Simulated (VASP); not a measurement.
Al: single point with r2SCAN

Crystal: Al.

```
CELL_PARAMETERS angstrom
2.78708 0.00000 0.00000
-1.39354 2.41368 0.00000
0.00000 0.00000 4.78742
ATOMIC_POSITIONS crystal
Al 0.33333 0.66667 0.25000
Al 0.66667 0.33333 0.75000
```

This isn't the form of Al at room conditions, which is fcc.

```yaml
Program: VASP 6.6.1
Task: single point
Functional: r2SCAN
Potentials_or_basis: VASP PAW PBE potentials, release 64 (Al)
Cutoff: 550 eV
k_mesh: 9 × 9 × 5
Occupations: fermi-dirac, width 0.1 eV
Spin: no spin polarisation
```

The pressure is -0.3 GPa and the band gap on the k mesh is zero (bands 3 and 4 overlap by 4.95 eV).

Levels at points of the mesh, in eV from the Fermi level:
| k point | band 1 | band 2 | band 3 | band 4 | band 5 | band 6 | band 7 | band 8 |
| --- | --- | --- | --- | --- | --- | --- | --- | --- |
| (0.00, 0.00, 0.00) | -12.04 | -5.41 | -5.23 | 12.07 | 12.42 | 12.42 | 12.45 | 12.45 |

Wall time 27 s on 1 thread of Intel Xeon 8481C, with other jobs on the host, peak memory 0.16 GiB.

Caveat: the PAW data sets were made with another functional, which shifts forces and pressure a little.
